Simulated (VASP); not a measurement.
# CoO (R-3m) in VASP: notebook

Runs on CoO. Level: PBEsol. Tasks: single point.

All numbers are computed with VASP 6.6.1; they aren't measurements. Logs are shortened: lines on timing, memory, paths and dates and some standing lists are left out, and cuts for length are marked.

### Step 1. The cell of the first run

It takes space group R-3m (No. 166, trigonal). Conventional cell: a = 3.060 Å, b = 3.060 Å, c = 7.162 Å, α = 90.00°, β = 90.00°, γ = 120.00°. Within 2.8 Å of Co (site symmetry -3m) lie 6 O at 2.13 Å. Within 2.8 Å of O (site symmetry -3m) lie 6 Co at 2.13 Å.

### Step 2. Single point, PBEsol, collinear spin, ferromagnetic start (equal xy, yz and zx shear strains of -3 %)

Contents of INCAR:

```
SYSTEM = CoO
PREC = Accurate
ENCUT = 520
EDIFF = 1E-6
ISMEAR = -1
SIGMA = 0.05
LREAL = .False.
LASPH = .True.
NELM = 150
ALGO = Normal
ISIF = 2
LWAVE = .False.
LCHARG = .False.
ISPIN = 2
MAGMOM = 2 0
LORBIT = 11
LMAXMIX = 4
GGA = PS
NBANDS = 18
```

Contents of KPOINTS:

```
regular mesh
0
Gamma
  16 16 16
  0 0 0
```

Contents of POSCAR:

```
CoO
1.0
   -0.0639450000      2.0995275000      2.0995275000
    2.0995275000     -0.0639450000      2.0995275000
    2.0995275000      2.0995275000     -0.0639450000
Co O
1 1
Direct
    0.0000000000      0.0000000000      0.0000000000
    0.5000000000      0.5000000000      0.5000000000
```

Potentials or basis: VASP PAW PBE potentials, release 64 (Co, O).

The run is started by

```sh
$ cat potpaw_PBE.64/Co/POTCAR potpaw_PBE.64/O/POTCAR > POTCAR
$ mpirun -np 1 vasp_std > vasp.out
```

OUTCAR:

```text
SYSTEM = CoO
   PREC = Accurate
   ENCUT = 520
   EDIFF = 1E-6
   ISMEAR = -1
   LREAL = .False.
   LASPH = .True.
   NELM = 150
   ISIF = 2
   ISPIN = 2
   LORBIT = 11
   GGA = PS

 ion  position               nearest neighbor table
   1  0.000  0.000  0.000-   2 2.13   2 2.13   2 2.13   2 2.13   2 2.13   2 2.13
   2  0.500  0.500  0.500-   1 2.13   1 2.13   1 2.13   1 2.13   1 2.13   1 2.13

  LATTYP: Found a trigonal (rhomboedric) cell.
 ALAT       =     2.9698687529
 COS(alpha) =     0.4693254694

  Lattice vectors:

 A1 = (  -0.0639450000,   2.0995275000,   2.0995275000)
 A2 = (   2.0995275000,  -0.0639450000,   2.0995275000)
 A3 = (   2.0995275000,   2.0995275000,  -0.0639450000)

Analysis of symmetry for initial positions (statically):
=====================================================================
 Subroutine PRICEL returns:
 Original cell was already a primitive cell.

 Routine SETGRP: Setting up the symmetry group for a
 trigonal (rhombohedral) supercell.

 Subroutine GETGRP returns: Found 12 space group operations
 (whereof 12 operations were pure point group operations)
 out of a pool of 12 trial point group operations.

The static configuration has the point symmetry D_3d.

Analysis of symmetry for dynamics (positions and initial velocities):
=====================================================================
 Subroutine PRICEL returns:
 Original cell was already a primitive cell.

 Routine SETGRP: Setting up the symmetry group for a
 trigonal (rhombohedral) supercell.

 Subroutine GETGRP returns: Found 12 space group operations
 (whereof 12 operations were pure point group operations)
 out of a pool of 12 trial point group operations.

The dynamic configuration has the point symmetry D_3d.

Analysis of structural, dynamic, and magnetic symmetry:
=====================================================================
 Subroutine PRICEL returns:
 Original cell was already a primitive cell.

 Routine SETGRP: Setting up the symmetry group for a
 trigonal (rhombohedral) supercell.

 Subroutine GETGRP returns: Found 12 space group operations
 (whereof 12 operations were pure point group operations)
 out of a pool of 12 trial point group operations.

The overall configuration has the point symmetry D_3d.

 Subroutine INISYM returns: Found 12 space group operations
 (whereof 12 operations are pure point group operations),
 and found     1 'primitive' translations

----------------------------------------------------------------------------------------

                                     Primitive cell

  volume of cell :      19.3549

  direct lattice vectors                    reciprocal lattice vectors
    -0.063945000  2.099527500  2.099527500    -0.227536075  0.234683805  0.234683805
     2.099527500 -0.063945000  2.099527500     0.234683805 -0.227536075  0.234683805
     2.099527500  2.099527500 -0.063945000     0.234683805  0.234683805 -0.227536075

  length of vectors
     2.969868753  2.969868753  2.969868753     0.402399854  0.402399854  0.402399854

  position of ions in fractional coordinates (direct lattice)
     0.000000000  0.000000000  0.000000000
     0.500000000  0.500000000  0.500000000

  ion indices of the primitive-cell ions
   primitive index   ion index
                 1           1
                 2           2

----------------------------------------------------------------------------------------

 KPOINTS: regular mesh

Automatic generation of k-mesh.
 Grid dimensions read from file:
 generate k-points for:   16   16   16

 Generating k-lattice:

  Cartesian coordinates                     Fractional coordinates (reciprocal lattice)
    -0.014221005  0.014667738  0.014667738     0.062500000 -0.000000000 -0.000000000
     0.014667738 -0.014221005  0.014667738    -0.000000000  0.062500000 -0.000000000
     0.014667738  0.014667738 -0.014221005    -0.000000000 -0.000000000  0.062500000

  Length of vectors
     0.025149991  0.025149991  0.025149991

  Shift w.r.t. Gamma in fractional coordinates (k-lattice)
     0.000000000  0.000000000  0.000000000

 Subroutine IBZKPT returns following result:
 ===========================================

 Found    417 irreducible k-points:

 Following reciprocal coordinates:
            Coordinates               Weight
  0.000000  0.000000  0.000000      1.000000
  0.062500 -0.000000 -0.000000      6.000000
  0.125000 -0.000000 -0.000000      6.000000
  0.187500  0.000000  0.000000      6.000000
  0.250000 -0.000000 -0.000000      6.000000
  0.312500  0.000000  0.000000      6.000000
[... 16 lines left out ...]
 -0.125000  0.062500 -0.000000     12.000000
 -0.062500  0.062500  0.000000      6.000000
 [... further k-points ...]
   k-points           NKPTS =    417   k-points in BZ     NKDIM =    417   number of bands    NBANDS=     18
   number of dos      NEDOS =    301   number of ions     NIONS =      2
   total plane-waves  NPLWV =  13824
   dimension x,y,z NGX =    24 NGY =   24 NGZ =   24
   dimension x,y,z NGXF=    48 NGYF=   48 NGZF=   48
   ions per type =               1   1
   NGX,Y,Z   is equivalent  to a cutoff of  13.43, 13.43, 13.43 a.u.
   NGXF,Y,Z  is equivalent  to a cutoff of  26.87, 26.87, 26.87 a.u.
 SYSTEM =  CoO
   PREC   = accura    normal or accurate (medium, high low for compatibility)
   ISTART =      0    job   : 0-new  1-cont  2-samecut
   ICHARG =      2    charge: 1-file 2-atom 10-const
   ISPIN  =      2    spin polarized calculation?
   LNONCOLLINEAR =      F non collinear calculations
   LSORBIT =      F    spin-orbit coupling
   LASPH  =      T    aspherical Exc in radial PAW
   ENCUT  =  520.0 eV  38.22 Ry    6.18 a.u.   5.52  5.52  5.52*2*pi/ulx,y,z
   NELM   =    150;   NELMIN=  2; NELMDL= -5     # of ELM steps
   EDIFF  = 0.1E-05   stopping-criterion for ELM
   LREAL  =      F    real-space projection
   EDIFFG = 0.1E-04   stopping-criterion for IOM
   NSW    =      0    number of steps for IOM
   IBRION =     -1    ionic relax: 0-MD 1-quasi-New 2-CG
   NFREE  =      0    steps in history (QN), initial steepest desc. (CG)
   ISIF   =      2    stress and relaxation
   ISYM   =      2    0-nonsym 1-usesym 2-fastsym
   POTIM  = 0.5000    time-step for ionic-motion
   TEBEG  =    0.0;   TEEND  =   0.0 temperature during run
   PSTRESS=    0.0 pullay stress
   NELECT =      15.0000    total number of electrons
   NUPDOWN=      -1.0000    fix difference up-down
   EMIN   =  10.00;   EMAX   =-10.00  energy-range for DOS
   EFERMI =   0.00;   METHOD = LEGACY
   ISMEAR =    -1;   SIGMA  =   0.05  broadening in eV -4-tet -1-fermi 0-gaus
   EFERMI_NEDOS =   21; number of points for ismear=-14 and -15
   IALGO  =     38    algorithm
   IMIX   =      4    mixing-type and parameters
     AMIX     =   0.40;   BMIX     =  1.00
     AMIX_MAG =   1.60;   BMIX_MAG =  1.00
  volume/ion in A,a.u.               =       9.68        65.31
  Fermi-wavevector in a.u.,A,eV,Ry     =   1.503749  2.841673 30.766318  2.261261
  Thomas-Fermi vector in A             =   2.614819
   LORBIT       =     11    0 simple, 1 ext, 2 COOP (PROOUT), +10 PAW based schemes
   GGA     = PS    functional components
   LHFCALC =     F    Hartree Fock is set to
   AEXX    =    0.0000 exact exchange contribution
   IVDW    =     0    specifies the selected vdW correction
   LEPSILON=     F    determine dielectric tensor
   LRPA    =     F    only Hartree local field effects (RPA)
 spin polarized calculation
  energy-cutoff  :      520.00
  volume of cell :       19.35
 maximum number of plane-waves:       534
 NGX is ok and might be reduce to    24

 number of electron      15.0000003 magnetization       2.9368527

 Free energy of the ion-electron system (eV)
  ---------------------------------------------------
  ext. energy  EPLUGINS =         0.00000000
  ---------------------------------------------------
  free energy    TOTEN  =       -13.96088683 eV

  energy without entropy =      -13.93011440  energy(sigma->0) =      -13.94550061

 E-fermi :   7.7821     XC(G=0): -12.6534

 val. band max:        7.7812918766   @ k =  -0.2500   0.1875   0.1250
 cond. band min:       7.7824011653   @ k =   0.5000   0.1875   0.1875
 fundamental gap:      0.0011092888
 Fermi energy:         7.7821189578

 spin component 1

 k-point     1 :       0.0000    0.0000    0.0000
  band No.  band energies     occupation
      1     -12.4069      1.00000
      2       4.4671      1.00000
      3       4.4671      1.00000
      4       4.4995      1.00000
      5       4.4995      1.00000
      6       4.5963      1.00000
[... 10 lines left out ...]
     17      29.6984      0.00000
     18      32.5154      0.00000
[... 463 lines left out ...]
 k-point    24 :      -0.0625    0.0625    0.0000
  band No.  band energies     occupation
      1     -12.3024      1.00000
      2       3.3581      1.00000
      3       3.5558      1.00000
      4       3.9709      1.00000
      5       4.6647      1.00000
      6       4.7473      1.00000
[... 10 lines left out ...]
     17      30.3904      0.00000
     18      33.3077      0.00000

 [... further k-points ...]

 spin component 2

 k-point     1 :       0.0000    0.0000    0.0000
  band No.  band energies     occupation
      1     -11.8650      1.00000
      2       5.1041      1.00000
      3       5.1041      1.00000
      4       5.4088      1.00000
      5       6.6183      1.00000
      6       6.6183      1.00000
[... 10 lines left out ...]
     17      30.6534      0.00000
     18      33.3323      0.00000
[... 463 lines left out ...]
 k-point    24 :      -0.0625    0.0625    0.0000
  band No.  band energies     occupation
      1     -11.7576      1.00000
      2       4.2320      1.00000
      3       4.7676      1.00000
      4       5.0063      1.00000
      5       6.7472      1.00000
      6       6.8435      1.00000
[... 10 lines left out ...]
     17      31.2590      0.00000
     18      34.1374      0.00000

 [... further k-points ...]
[... 5 lines left out ...]
  --------------------------------------------------------------------------------------
  -------------------------------------------------------------------------------------
  Total       -1.3878549     -1.3878549     -1.3878549     -0.0284052     -0.0284052     -0.0284052
  in kB     -114.8853922   -114.8853922   -114.8853922     -2.3513538     -2.3513538     -2.3513538
  external PRESSURE =    -114.8853922 kB  Pullay stress =       0.0000000 kB

 VOLUME and BASIS-vectors are now :
 -----------------------------------------------------------------------------
  energy-cutoff  :      520.00
  volume of cell :       19.35
      direct lattice vectors                 reciprocal lattice vectors
    -0.063945000  2.099527500  2.099527500    -0.227536075  0.234683805  0.234683805
     2.099527500 -0.063945000  2.099527500     0.234683805 -0.227536075  0.234683805
     2.099527500  2.099527500 -0.063945000     0.234683805  0.234683805 -0.227536075

 POSITION                                       TOTAL-FORCE (eV/Angst)
 -----------------------------------------------------------------------------------
      0.00000      0.00000      0.00000         0.000000     -0.000000      0.000000
      2.06756      2.06756      2.06756        -0.000000      0.000000     -0.000000
 -----------------------------------------------------------------------------------
    total drift:                                0.000000     -0.000000     -0.000000

  FREE ENERGIE OF THE ION-ELECTRON SYSTEM (eV)
  ---------------------------------------------------
  free  energy   TOTEN  =       -13.9608868297 eV

  energy  without entropy=      -13.9301143986  energy(sigma->0) =      -13.94550061

 total charge

# of ion       s       p       d       tot
------------------------------------------
    1        0.297   0.360   7.140   7.797
    2        1.551   3.398   0.000   4.949
--------------------------------------------------
tot          1.848   3.758   7.140  12.746

 magnetization (x)

# of ion       s       p       d       tot
------------------------------------------
    1        0.019   0.017   2.529   2.566
    2        0.029   0.288   0.000   0.317
--------------------------------------------------
tot          0.048   0.305   2.529   2.883
```

It took 4.8 min on 1 thread of Intel Xeon 8259CL, shared host; peak memory 0.33 GiB.

Results:

```yaml
Free_energy: -13.9609 eV
Pressure: -11.5 GPa
Net_moment: 2.94 μB per cell
Site_moments: Co +2.57; O +0.32 μB
Valence_electrons_inside_the_program's_atomic_spheres: Co 7.80; O 4.95
```

Levels at points of the mesh, in eV from the Fermi level:
Spin up:
| k point | band 5 | band 6 | band 7 | band 8 | band 9 | band 10 | band 11 | band 12 | band 13 | band 14 |
| --- | --- | --- | --- | --- | --- | --- | --- | --- | --- | --- |
| (0.00, 0.00, 0.00) | -3.28 | -3.19 | -3.19 | -3.01 | -3.00 | 0.85 | 16.54 | 17.51 | 17.51 | 18.79 |
| (0.50, 0.00, 0.00) | -2.50 | -2.36 | -1.89 | 0.01 | 0.09 | 4.94 | 9.01 | 13.15 | 13.80 | 20.43 |
| (0.50, 0.50, 0.00) | -4.01 | -2.94 | -2.43 | -2.14 | -2.11 | 5.68 | 9.60 | 11.49 | 15.21 | 15.92 |
| (0.50, 0.50, 0.50) | -2.38 | -2.38 | -1.73 | 0.12 | 0.12 | 4.61 | 9.69 | 12.59 | 12.59 | 19.70 |
Spin down:
```tsv
k point	band 3	band 4	band 5	band 6	band 7	band 8	band 9	band 10
(0.00, 0.00, 0.00)	-2.68	-2.37	-1.16	-1.16	-0.99	-0.12	-0.12	1.41
(0.50, 0.00, 0.00)	-4.75	-4.47	-0.22	-0.14	0.24	2.49	2.58	5.25
(0.50, 0.50, 0.00)	-4.02	-3.67	-2.25	0.13	0.14	0.36	0.80	6.53
(0.50, 0.50, 0.50)	-4.88	-4.88	-0.04	-0.04	0.27	2.63	2.63	4.92
```

Caveat: the cell differs from its parent crystal (equal xy, yz and zx shear strains of -3 %); the cell stands under tension; the PAW data sets were made with another functional, which shifts forces and pressure a little; a cell with one magnetic atom can't hold antiferromagnetic order, which such compounds often take; semilocal functionals often make such compounds metallic where correlation or magnetic order opens a gap, which also shifts bond lengths.

(Part 1 of 2 ends here.)
